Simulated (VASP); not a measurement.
## SnO: single point with PBEsol

The system is SnO.

```xyz
4
Lattice="3.8137 0.0000 0.0000 0.0000 3.8137 0.0000 0.0000 0.0000 4.8869" Properties=species:S:1:pos:R:3 pbc="T T T"
Sn    1.9068    0.0000    3.7367
Sn    0.0000    1.9068    1.1503
O     0.0000    0.0000    0.0000
O     1.9068    1.9068    0.0000
```

```
Program                : VASP 6.6.1
Task                   : single point
Functional             : PBEsol
Potentials or basis    : VASP PAW PBE potentials, release 64 (Sn_d, O)
Cutoff                 : 520 eV
k mesh                 : 7 × 7 × 6
Occupations            : fermi-dirac, width 0.05 eV
Spin                   : non-collinear spin, zero start, spin-orbit coupling
Starting moments       : [[0.0, 0.0, 0.0], [0.0, 0.0, 0.0], [0.0, 0.0, 0.0], [0.0, 0.0, 0.0]] μB
Dipole correction      : no
Further INCAR settings : ALGO = Normal; EDIFF = 1e-07; NBANDS = 54
```

* Pressure: -0.3 GPa
* Largest force: 0.162 eV/Å
* Net moment: 0.00 μB per cell
* Valence electrons inside the program's atomic spheres: Sn 12.13; O 4.99

Forces on the atoms (eV/Å):
```
Sn   0.000  0.000 -0.162
Sn   0.000  0.000  0.162
O    0.000  0.000  0.000
O    0.000  0.000  0.000
```

Stress tensor (GPa, compression positive):
```
-0.29  0.00  0.00
 0.00 -0.29  0.00
 0.00  0.00 -0.39
```

Moments on the atoms (μB; x, y, z):
```
Sn  0.00 0.00 0.00
Sn  0.00 0.00 0.00
O   0.00 0.00 0.00
O   0.00 0.00 0.00
```

Wall time 10 min on 1 thread of Intel Xeon 8259CL, on a shared host, peak memory 0.42 GiB.

Caveat: the PAW data sets were made with another functional, which shifts forces and pressure a little.
